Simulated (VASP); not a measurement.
## P: relaxation of cell and atoms with PBE

The system is P.

```
CELL_PARAMETERS angstrom
3.39142 0.00000 0.00000
-1.69571 2.93705 0.00000
0.00000 0.00000 6.06894
ATOMIC_POSITIONS crystal
P 0.00000 0.00000 0.00000
P 0.00000 0.00000 0.50000
P 0.33333 0.66667 0.75000
P 0.66667 0.33333 0.25000
```

This isn't the form of P at room conditions, which is orthorhombic.

```
Program                : VASP 6.6.1
Task                   : relaxation of cell and atoms
Functional             : PBE
Potentials or basis    : VASP PAW PBE potentials, release 64 (P)
Cutoff                 : 600 eV
k mesh                 : 15 × 15 × 8
Occupations            : gaussian, width 0.1 eV
Spin                   : no spin polarisation
Dipole correction      : no
Further INCAR settings : ALGO = Normal; EDIFF = 1e-06; IBRION = 2; EDIFFG = -0.01; NSW = 100; ISIF = 3
```

- Relaxed volume: 15.10 Å³/atom
- Relaxed cell: a = 3.344 Å, b = 3.344 Å, c = 6.236 Å, α = 90.00°, β = 90.00°, γ = 120.00°
- Space group after relaxing (to 0.1 Å): P6_3/mmc (No. 194)
- Energy gained by relaxing: 9.1 meV/atom
- Ionic steps: 6
- Pressure after relaxing: 0.0 GPa
- Band gap on the k mesh: zero (bands 10 and 11 overlap by 2.28 eV)

Step by step:
```
step  energy change (eV)  largest force (eV/Å)  pressure (GPa)  volume (Å³)
   1              0.0000                0.0000            0.69        60.45
   2             -0.0336                0.0000           -0.79        61.00
   3             -0.0341                0.0000           -1.02        61.08
   4             -0.0364                0.0000            0.15        60.27
   5             -0.0365                0.0000           -0.04        60.40
   6             -0.0365                0.0000            0.00        60.38
```

Final structure:
```yaml
crystal:
  lattice:
    - [3.34388, 0.00000, 0.00000]
    - [-1.67194, 2.89588, 0.00000]
    - [0.00000, 0.00000, 6.23569]
  atoms:
    - { symbol: P, position: [0.00000, 0.00000, 0.00000] }
    - { symbol: P, position: [0.00000, 0.00000, 0.50000] }
    - { symbol: P, position: [0.33333, 0.66667, 0.75000] }
    - { symbol: P, position: [0.66667, 0.33333, 0.25000] }
```

Levels at points of the mesh, in eV from the Fermi level:
| k point | band 7 | band 8 | band 9 | band 10 | band 11 | band 12 | band 13 | band 14 |
| --- | --- | --- | --- | --- | --- | --- | --- | --- |
| (0.00, 0.00, 0.00) | -1.99 | -0.48 | -0.48 | 0.75 | 0.75 | 1.91 | 2.98 | 3.29 |
| (0.00, 0.00, 0.50) | -1.40 | -1.40 | 0.41 | 0.41 | 1.75 | 1.75 | 1.75 | 1.75 |

It took 9.1 min on 1 thread of Intel Xeon 8259CL, on a shared host, peak memory 0.26 GiB.
